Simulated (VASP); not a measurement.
A run of VASP 6.6.1 is set up as follows.

Contents of INCAR:

```
SYSTEM = Cl
PREC = Accurate ; ENCUT = 500
EDIFF = 1E-7 ; ISMEAR = 0
SIGMA = 0.02 ; LREAL = .False.
LASPH = .True. ; NELM = 120
ALGO = Normal ; ISIF = 3
LWAVE = .False. ; LCHARG = .False.
GGA = PS ; IBRION = 2
NSW = 100 ; EDIFFG = -0.01
GGA_COMPAT = .False. ; NELMIN = 4
```

File KPOINTS:

```
Automatic mesh
0
Gamma
  9 9 4
  0 0 0
```

POSCAR

```
Cl
1.0
    4.0211986744      0.0000000000      0.0000000000
   -2.0105993372      3.4824602057      0.0000000000
    0.0000000000      0.0000000000      8.8082955640
Cl
4
Direct
    0.3333333333      0.6666666667      0.3637534103
    0.6666666667      0.3333333333      0.8637534103
    0.6666666667      0.3333333333      0.6362465897
    0.3333333333      0.6666666667      0.1362465897
```

Potentials or basis: VASP PAW PBE potentials, release 64 (Cl).

The run is started by

```console
$ cat potpaw_PBE.64/Cl/POTCAR > POTCAR
$ mpirun -np 1 vasp_std > vasp.out
```

(1) What does it give for the relaxed volume?

(2) Estimate the band gap on the k mesh.

(3) Predict the space group after relaxing (to 0.1 Å).

Results:

(1) 30.76 Å³/atom.

(2) 1.68 eV (least direct gap 1.70 eV).

(3) P6_3/mmc (No. 194).

Caveat: this functional lacks dispersion, which holds the molecules together, so the pressure and a relaxed volume are unreliable; the PAW data sets were made with another functional, which shifts forces and pressure a little.

Run time: the PBEsol cell relaxation behind this (4 atoms in its input) took 2.5 min of wall time on one MPI rank of virtual AMD Turin. The host was shared with other jobs, which can slow a run.
